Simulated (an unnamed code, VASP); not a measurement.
TiSi: VASP beside the unnamed code

```
Ti Si
1.0
     0.00000    2.68334    2.68334
     2.68334    0.00000    2.68334
     2.68334    2.68334    0.00000
Ti Si
1 1
Direct
  0.00000 0.00000 0.00000
  0.25000 0.25000 0.25000
```

Alike in both runs: task relaxation of cell and atoms; functional PBEsol; k mesh 6 × 6 × 6; occupations gaussian, width 0.1 eV; no spin polarisation.

```csv
,VASP,unnamed code
version,VASP 6.6.1,unnamed code
potentials or method,"VASP PAW PBE potentials, release 64 (Ti_sv, Si), cutoff 600 eV","scalar-relativistic, plane waves, PAW"
valence electrons in the cell,16,16
```

The unnamed code gave:

| Quantity | Value |
| --- | --- |
| gap on the k mesh at the Fermi level, each at its own relaxed structure (eV) | 0.04 |
| relaxed volume (Å³/atom) | 23.31 |
| relaxed cell length with the largest relative difference (Å) | 4.040 |

Task: Which values does VASP return?

Result: gap on the k mesh at the Fermi level, each at its own relaxed structure (eV): 0.04; relaxed volume (Å³/atom): 23.37; relaxed cell length with the largest relative difference (Å): 4.043.

VASP's potentials were made for PBE, not for PBEsol.

Noted on VASP's run: the volume moved by over 15 %.

Time and hardware:

|  | VASP | unnamed code |
| --- | --- | --- |
| wall time | not given | 4.7 s |
| run on | 1 core | 1 thread |
| processor | Intel Xeon 6975P-C | Arm Neoverse V2 |
| launch command | `mpirun -np 1 vasp_std > vasp.out` | `dft run input.yaml --threads 1 --pin off --max-ram 2560MiB --backend cpu --events-out ev --progress --plain --runs-dir out` |

Each time is that of a single run on a host shared with other jobs, which can slow it. The unnamed code's time covers its whole relaxation, of 5 steps. The unnamed code was a development build.
